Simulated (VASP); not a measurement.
# K2MgTaO6 (a cell with a defect) in VASP: further runs, part 3 of 3

VASP 6.6.1. The steps go on from the part before.

### Step 5. Single point, PBEsol+D3(BJ)

Input file INCAR:

```
SYSTEM = K2MgTaO6
PREC = Accurate ; ENCUT = 520
EDIFF = 1E-6 ; ISMEAR = -1
SIGMA = 0.05 ; LREAL = .False.
LASPH = .True. ; NELM = 120
ALGO = Normal ; ISIF = 2
LWAVE = .False. ; LCHARG = .False.
GGA = PS ; IVDW = 12
NELECT = 68.0 ; NBANDS = 44
GGA_COMPAT = .False.
```

Input file KPOINTS:

```
Automatic mesh
0
Gamma
  2 2 2
  0.5 0.5 0.5
```

Input file POSCAR:

```
K2MgTaO6
1.0
    7.9708780000      0.0000000000      0.0000000000
    0.0000000000      3.9854390000      0.0000000000
    0.0000000000      0.0000000000      3.9854390000
K Mg Ta O
2 1 1 6
Direct
    0.0103350000      0.9963840000      0.9916240000
    0.4950000000      0.9534130000      0.0507140000
    0.2664520000      0.5523900000      0.4640220000
    0.7751380000      0.5128390000      0.5170880000
    0.2394190000      0.4930490000      0.0268170000
    0.7792670000      0.5303770000      0.9161670000
    0.0100000000      0.5365510000      0.5059510000
    0.4958090000      0.5119580000      0.5166890000
    0.2555730000      0.9980080000      0.4927830000
    0.7642270000      0.9902220000      0.5058670000
```

Potentials or basis: VASP PAW PBE potentials, release 64 (K_sv, Mg, Ta_pv, O).

Run with:

```
> cat potpaw_PBE.64/K_sv/POTCAR potpaw_PBE.64/Mg/POTCAR potpaw_PBE.64/Ta_pv/POTCAR potpaw_PBE.64/O/POTCAR > POTCAR
> mpirun -np 1 vasp_std > vasp.out
```

OUTCAR:

```text
SYSTEM = K2MgTaO6
   PREC = Accurate
   ENCUT = 520
   EDIFF = 1E-6
   ISMEAR = -1
   LREAL = .False.
   LASPH = .True.
   NELM = 120
   ISIF = 2
   GGA = PS
   IVDW = 12
   NELECT = 68.0
 IVDW          = 12

 ion  position               nearest neighbor table
   1  0.010  0.996  0.992-   6 2.63   7 2.67   5 2.70   5 2.72   7 2.75  10 2.76   9 2.79   9 2.79
                             6 2.83  10 2.84   4 3.29   3 3.29   4 3.37   4 3.41   3 3.42   4 3.48
   2  0.495  0.953  0.051-   8 2.56   9 2.60   5 2.74   8 2.76  10 2.81   6 2.87   3 2.93   3 3.37
                             4 3.39   3 3.43   4 3.55   4 3.66
   3  0.266  0.552  0.464-   5 1.77   9 1.78   8 1.85   7 2.05   9 2.21   5 2.27   2 2.93   1 3.29
                             2 3.37   1 3.42   2 3.43   1 3.55   1 3.67
   4  0.775  0.513  0.517-   6 1.59   7 1.87  10 1.91  10 2.09   8 2.23   6 2.40   1 3.29   1 3.37
                             2 3.39   1 3.41   1 3.48   2 3.55   2 3.66
   5  0.239  0.493  0.027-   3 1.77   3 2.27   1 2.70   1 2.72   2 2.74
   6  0.779  0.530  0.916-   4 1.59   4 2.40   1 2.63   1 2.83   2 2.87
   7  0.010  0.537  0.506-   4 1.87   3 2.05   1 2.67   1 2.75
   8  0.496  0.512  0.517-   3 1.85   4 2.23   2 2.56   2 2.76
   9  0.256  0.998  0.493-   3 1.78   3 2.21   2 2.60   1 2.79   1 2.79
  10  0.764  0.990  0.506-   4 1.91   4 2.09   1 2.76   2 2.81   1 2.84

  LATTYP: Found a simple tetragonal cell.
 ALAT       =     3.9854390000
 C/A-ratio  =     2.0000000000

  Lattice vectors:

 A1 = (   0.0000000000,   3.9854390000,   0.0000000000)
 A2 = (   0.0000000000,   0.0000000000,   3.9854390000)
 A3 = (   7.9708780000,   0.0000000000,   0.0000000000)

Analysis of symmetry for initial positions (statically):
=====================================================================
 Subroutine PRICEL returns:
 Original cell was already a primitive cell.

 Routine SETGRP: Setting up the symmetry group for a
 simple tetragonal supercell.

 Subroutine GETGRP returns: Found  1 space group operations
 (whereof  1 operations were pure point group operations)
 out of a pool of 16 trial point group operations.

The static configuration has the point symmetry C_1 .

Analysis of symmetry for dynamics (positions and initial velocities):
=====================================================================
 Subroutine PRICEL returns:
 Original cell was already a primitive cell.

 Routine SETGRP: Setting up the symmetry group for a
 simple tetragonal supercell.

 Subroutine GETGRP returns: Found  1 space group operations
 (whereof  1 operations were pure point group operations)
 out of a pool of 16 trial point group operations.

The dynamic configuration has the point symmetry C_1 .

 Subroutine INISYM returns: Found  1 space group operations
 (whereof  1 operations are pure point group operations),
 and found     1 'primitive' translations

----------------------------------------------------------------------------------------

                                     Primitive cell

  volume of cell :     126.6072

  direct lattice vectors                    reciprocal lattice vectors
     7.970878000  0.000000000  0.000000000     0.125456694  0.000000000  0.000000000
     0.000000000  3.985439000  0.000000000     0.000000000  0.250913387  0.000000000
[... 63 lines left out ...]
   number of dos      NEDOS =    301   number of ions     NIONS =     10
   total plane-waves  NPLWV =  54000
   dimension x,y,z NGX =    60 NGY =   30 NGZ =   30
   dimension x,y,z NGXF=   120 NGYF=   60 NGZF=   60
   ions per type =               2   1   1   6
   NGX,Y,Z   is equivalent  to a cutoff of  12.51, 12.51, 12.51 a.u.
   NGXF,Y,Z  is equivalent  to a cutoff of  25.03, 25.03, 25.03 a.u.
 SYSTEM =  K2MgTaO6
   PREC   = accura    normal or accurate (medium, high low for compatibility)
   ISTART =      0    job   : 0-new  1-cont  2-samecut
   ICHARG =      2    charge: 1-file 2-atom 10-const
   ISPIN  =      1    spin polarized calculation?
   LNONCOLLINEAR =      F non collinear calculations
   LSORBIT =      F    spin-orbit coupling
   LASPH  =      T    aspherical Exc in radial PAW
   ENCUT  =  520.0 eV  38.22 Ry    6.18 a.u.  14.82  7.41  7.41*2*pi/ulx,y,z
   NELM   =    120;   NELMIN=  2; NELMDL= -5     # of ELM steps
   EDIFF  = 0.1E-05   stopping-criterion for ELM
   LREAL  =      F    real-space projection
   EDIFFG = 0.1E-04   stopping-criterion for IOM
   NSW    =      0    number of steps for IOM
   IBRION =     -1    ionic relax: 0-MD 1-quasi-New 2-CG
   NFREE  =      0    steps in history (QN), initial steepest desc. (CG)
   ISIF   =      2    stress and relaxation
   ISYM   =      2    0-nonsym 1-usesym 2-fastsym
   POTIM  = 0.5000    time-step for ionic-motion
   TEBEG  =    0.0;   TEEND  =   0.0 temperature during run
   PSTRESS=    0.0 pullay stress
   NELECT =      68.0000    total number of electrons
   NUPDOWN=      -1.0000    fix difference up-down
   EMIN   =  10.00;   EMAX   =-10.00  energy-range for DOS
   EFERMI =   0.00;   METHOD = LEGACY
   ISMEAR =    -1;   SIGMA  =   0.05  broadening in eV -4-tet -1-fermi 0-gaus
   EFERMI_NEDOS =   21; number of points for ismear=-14 and -15
   IALGO  =     38    algorithm
   IMIX   =      4    mixing-type and parameters
     AMIX     =   0.40;   BMIX     =  1.00
     AMIX_MAG =   1.60;   BMIX_MAG =  1.00
  volume/ion in A,a.u.               =      12.66        85.44
  Fermi-wavevector in a.u.,A,eV,Ry     =   1.330735  2.514725 24.093960  1.770856
  Thomas-Fermi vector in A             =   2.459800
   LORBIT       =      0    0 simple, 1 ext, 2 COOP (PROOUT), +10 PAW based schemes
   GGA     = PS    functional components
   LHFCALC =     F    Hartree Fock is set to
   AEXX    =    0.0000 exact exchange contribution
   IVDW    =    12    specifies the selected vdW correction
   LEPSILON=     F    determine dielectric tensor
   LRPA    =     F    only Hartree local field effects (RPA)
 non-spin polarized calculation
  energy-cutoff  :      520.00
  volume of cell :      126.61
 maximum number of plane-waves:      3410
 NGX is ok and might be reduce to    60

 number of electron      68.0000006 magnetization

 Free energy of the ion-electron system (eV)
  ---------------------------------------------------
  ext. energy  EPLUGINS =         0.00000000
  ---------------------------------------------------
  free energy    TOTEN  =       -61.61813627 eV

  energy without entropy =      -61.47830621  energy(sigma->0) =      -61.54822124

 E-fermi :   1.2839     XC(G=0): -10.7477

 val. band max:        1.2384776839   @ k =   0.2500  -0.2500  -0.2500
 cond. band min:       1.3109750248   @ k =   0.2500   0.2500  -0.2500
 fundamental gap:      0.0724973409
 Fermi energy:         1.2838835761

 k-point     1 :       0.2500    0.2500    0.2500
  band No.  band energies     occupation
      1     -33.8968      2.00000
      2     -32.7479      2.00000
      3     -32.5909      2.00000
      4     -26.5146      2.00000
      5     -26.4069      2.00000
      6     -16.4727      2.00000
[... 177 lines left out ...]
     43      10.5441      0.00000
     44      10.7798      0.00000

------------------------ aborting loop because EDIFF is reached ----------------------------------------

 Edisp (eV)   -1.97811

 E8    (eV) :    -1.3161

  FORCE on cell =-STRESS in cart. coord.  units (eV):
  Direction    XX          YY          ZZ          XY          YZ          ZX
  --------------------------------------------------------------------------------------
  -------------------------------------------------------------------------------------
  Total      10.10068    12.77449    34.52799    -1.09460     1.12293     0.81256
  in kB     127.82114   161.65740   436.94153   -13.85190    14.21040    10.28267
  external pressure =      242.14 kB  Pullay stress =        0.00 kB

 VOLUME and BASIS-vectors are now :
 -----------------------------------------------------------------------------
  energy-cutoff  :      520.00
  volume of cell :      126.61
      direct lattice vectors                 reciprocal lattice vectors
     7.970878000  0.000000000  0.000000000     0.125456694  0.000000000  0.000000000
     0.000000000  3.985439000  0.000000000     0.000000000  0.250913387  0.000000000
     0.000000000  0.000000000  3.985439000     0.000000000  0.000000000  0.250913387

 POSITION                                       TOTAL-FORCE (eV/Angst)
 -----------------------------------------------------------------------------------
      0.08238      3.97103      3.95206         0.844977      0.340729      0.052663
      3.94558      3.79977      0.20212        -0.181224      0.724328     -0.742099
      2.12386      2.20152      1.84933        -1.345456     -3.306986      3.510465
      6.17853      2.04389      2.06082        -1.669135     -1.585944    -13.318373
      1.90838      1.96502      0.10688         0.141114     -0.211195     -3.432110
      6.21144      2.11379      3.65133        -0.700627     -0.500141     16.100952
      0.07971      2.13839      2.01644        -0.411260     -0.655450     -1.095783
      3.95203      2.04038      2.05923         3.613399     -0.492547     -0.209304
      2.03714      3.97750      1.96396        -0.106928      3.222537      0.274701
      6.09156      3.94647      2.01610        -0.184860      2.464668     -1.141112
 -----------------------------------------------------------------------------------
    total drift:                               -0.000830      0.001066     -0.000645

  FREE ENERGIE OF THE ION-ELECTRON SYSTEM (eV)
  ---------------------------------------------------
  free  energy   TOTEN  =       -63.5962492387 eV

  energy  without entropy=      -63.4564191816  energy(sigma->0) =      -63.52633421
```

It took 87 s on 1 thread of Intel Xeon (Emerald Rapids), shared host; peak memory 0.25 GiB.

Results:

```
Free energy                : -63.5962 eV
Largest force              : 16.124 eV/Å
Dispersion energy per atom : -0.198 eV
```

Forces on the atoms (eV/Å):
```
K     0.845   0.341   0.053
K    -0.181   0.724  -0.742
Mg   -1.345  -3.307   3.510
Ta   -1.669  -1.586 -13.318
O     0.141  -0.211  -3.432
O    -0.701  -0.500  16.101
O    -0.411  -0.655  -1.096
O     3.613  -0.493  -0.209
O    -0.107   3.223   0.275
O    -0.185   2.465  -1.141
```

Caveat: the k points lie up to 0.79 Å⁻¹ apart; the cell carries a net charge on a neutralising background, which shifts energy and pressure; the cell is charged against a uniform background, so pressure and absolute levels hang on convention; the PAW data sets were made with another functional, which shifts forces and pressure a little; spin-orbit coupling is left out, which moves the levels of the heavy elements.
